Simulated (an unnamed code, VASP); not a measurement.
## SrO in VASP and in the unnamed code

```
CELL_PARAMETERS angstrom
0.00000 2.53234 2.53234
2.53234 0.00000 2.53234
2.53234 2.53234 0.00000
ATOMIC_POSITIONS crystal
Sr 0.00000 0.00000 0.00000
O 0.50000 0.50000 0.50000
```

Alike in both runs: task relaxation of cell and atoms; functional LDA; k mesh 8 × 8 × 8; no spin polarisation.

|  | VASP | unnamed code |
| --- | --- | --- |
| version | VASP 6.6.1 | unnamed code |
| potentials or method | VASP PAW LDA potentials, release 64 (Sr_sv, O), cutoff 600 eV | scalar-relativistic, plane waves, PAW |
| occupations | gaussian, width 0.01 eV | fixed |
| valence electrons in the cell | 16 | 16 |

The unnamed code gave:

| Quantity | Value |
| --- | --- |
| gap on the k mesh at the Fermi level, each at its own relaxed structure (eV) | 3.12 |
| relaxed volume (Å³/atom) | 16.24 |
| relaxed cell length with the largest relative difference (Å) | 3.581 |

Task: Which values does VASP return?

Result: gap on the k mesh at the Fermi level, each at its own relaxed structure (eV): 3.07; relaxed volume (Å³/atom): 16.35; relaxed cell length with the largest relative difference (Å): 3.589.

LDA's correlation is that of Perdew and Zunger in VASP and of Perdew and Wang (1992) in the unnamed code.

How long it took:

- unnamed code: 0.93 s of wall time on 4 threads of an Intel Xeon Platinum 8375C (Ice Lake), started by `dft run input.yaml --threads 4 --pin off --max-ram 10240MiB --backend cpu --events-out ev --progress --plain --runs-dir out`.

Each time is that of a single run on a shared host, so it is rough. The unnamed code's time covers its whole relaxation, of 2 steps. The unnamed code was a development build.
